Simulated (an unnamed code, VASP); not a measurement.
**Li2O in VASP and in the unnamed code**

```
Li O
1.0
     0.00000    2.31291    2.31291
     2.31291    0.00000    2.31291
     2.31291    2.31291    0.00000
Li O
2 1
Direct
  0.21550 0.25000 0.25000
  0.71550 0.75000 0.75000
  0.02993 0.00000 0.00000
```

Change from the starting cell: mode 5 frozen in at -0.080 Å and mode 6 at -0.080 Å (largest displacements).

Alike in both runs: task single point; functional PBE; k mesh 8 × 8 × 8; occupations gaussian, width 0.05 eV; no spin polarisation.

```csv
,VASP,unnamed code
version,VASP 6.6.1,unnamed code
potentials or method,"VASP PAW PBE potentials, release 64 (Li_sv, O), cutoff 750 eV","scalar-relativistic, plane waves, PAW"
valence electrons in the cell,12,12
```

|  | VASP | unnamed code | unnamed code less VASP |
| --- | --- | --- | --- |
| gap on the k mesh at the Fermi level (eV) | 4.88 | 4.90 | +0.013 |
| least direct gap on the mesh (eV) | 5.16 | 5.16 | -0.001 |
| pressure (GPa) | 2.1 | 2.3 | +0.20 |
| traceless stress, the component that is largest in VASP (GPa) | 2.34 | 2.22 | -0.118 |
| rms of the force components (eV/Å) | 0.493 | 0.475 | -0.0186 |

Atom by atom the forces differ by 0.019 eV/Å (rms over components).

Cost of the runs:

- unnamed code: 3.1 s of wall time on 1 thread of an Arm Neoverse V2, started by `dft run input.yaml --threads 1 --pin off --max-ram 2048MiB --backend cpu --events-out ev --progress --plain --runs-dir out`.

Each time is that of a single run on a host shared with other jobs, which can slow it. A run may also have computed things that aren't shown. The unnamed code was a development build. These times show the scale of the cost.
